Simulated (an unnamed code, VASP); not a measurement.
Fe: VASP beside the unnamed code

```
Fe
1.0
     0.00000    1.82021    1.82021
     1.82021    0.00000    1.82021
     1.82021    1.82021    0.00000
Fe
1
Direct
  0.00000 0.00000 0.00000
```

Alike in both runs: task single point; functional PBE; k mesh 20 × 20 × 20; occupations gaussian, width 0.05 eV; collinear spin.

```csv
,VASP,unnamed code
version,VASP 6.6.1,unnamed code
potentials or method,"VASP PAW PBE potentials, release 64 (Fe)","scalar-relativistic, plane waves, PAW"
plane-wave cutoff (eV),520,420
valence electrons in the cell,8,16
```

```csv
,VASP,unnamed code,unnamed code less VASP
gap on the k mesh at the Fermi level (eV),none,none,-
pressure (GPa),-0.2,0.0,+0.23
net moment per atom (μB),2.61,2.61,0.000
size of the moment on the site where the two differ most (μB),2.60,2.65,+0.047
```

Site moments also hang on the region over which each program counts them. A gap of «none» marks a metal or a gap that the smearing closes. VASP's potentials hold 8 valence electrons a cell and the unnamed code's 16, so a difference there can come from the potentials and not from the codes.
